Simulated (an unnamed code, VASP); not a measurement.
Two plane-wave programs on Yb

```xyz
1
Lattice="-0.2873 2.6118 2.4681 2.3245 0.0000 2.1808 2.6118 2.6118 -0.2873" Properties=species:S:1:pos:R:3 pbc="T T T"
Yb    0.0000    0.0000    0.0000
```

Change from the starting cell: engineering shear strain xz -0.2200, normal strain along z -0.0550.

Alike in both runs: task single point; functional PBE; k mesh 14 × 14 × 14; occupations gaussian, width 0.15 eV; no spin polarisation.

|  | VASP | unnamed code |
| --- | --- | --- |
| version | VASP 6.6.1 | unnamed code |
| potentials or method | VASP PAW PBE potentials, release 64 (Yb) | scalar-relativistic, plane waves, PAW |
| plane-wave cutoff (eV) | 520 | 420 |
| valence electrons in the cell | 24 | 24 |

VASP gave:

| Item | Value |
| --- | --- |
| gap on the k mesh at the Fermi level (eV) | none |
| pressure (GPa) | 0.8 |
| traceless stress, the component that is largest in VASP (GPa) | 6.78 |

What did the unnamed code give for the same quantities?

gap on the k mesh at the Fermi level (eV): none; pressure (GPa): 2.1; traceless stress, the component that is largest in VASP (GPa): 6.78.

A gap of «none» marks a metal or a gap that the smearing closes.

Neither program's run includes spin-orbit coupling.

Cost of the runs:

- unnamed code: 12 s of wall time on 2 threads of an Arm Neoverse V1, started by `dft run input.yaml --threads 2 --pin off --max-ram 5120MiB --backend cpu --events-out ev --progress --plain --runs-dir out`.

Each time is that of a single run on a shared host, so it is rough. A time includes anything else that the run computed. The unnamed code was a development build.
